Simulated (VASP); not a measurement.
HfMo2As4, 7 atoms in the cell. The structure is tetragonal, space group I4/mmm (No. 139). The conventional cell has a = 5.015 Å, b = 5.015 Å, c = 12.633 Å, α = 90.00°, β = 90.00°, γ = 90.00°. Hf (site symmetry 4/mmm) has 6 As at 2.51 to 2.71 Å within 3.3 Å. Within 3.2 Å of Mo (site symmetry 4mm) lie 1 Mo at 2.39 Å and 5 As at 2.41 to 2.78 Å. Within 3.2 Å of As (site symmetry 4mm) lie 1 Mo at 2.41 Å and 1 Hf at 2.71 Å. Within 3.3 Å of As (site symmetry mmm) lie 2 Hf at 2.51 Å and 4 Mo at 2.78 Å. The cell was generated, and may not be a known phase.

- Program: VASP 6.6.1
- Task: single point
- Functional: PBE
- Potentials or basis: VASP PAW PBE potentials, release 64 (Hf_pv, Mo_sv, As)
- Cutoff: 500 eV
- k mesh: 5 × 5 × 5
- Occupations: gaussian, width 0.2 eV
- Spin: no spin polarisation
- Dipole correction: no
- Further INCAR settings: ALGO = Normal; EDIFF = 1e-06; NBANDS = 38

Potentials or basis: VASP PAW PBE potentials, release 64 (Hf_pv, Mo_sv, As).

Run with:

```console
$ cat potpaw_PBE.64/Hf_pv/POTCAR potpaw_PBE.64/Mo_sv/POTCAR potpaw_PBE.64/As/POTCAR > POTCAR
$ mpirun -np 1 vasp_std > vasp.out
```

Hardware: 1 thread of Intel Xeon 8481C (shared host).

How long does it take, and how much memory?

Wall time 4.1 min on 1 thread of Intel Xeon 8481C, on a shared host, peak memory 0.44 GiB. Counts: scf iterations 15, k points 18.
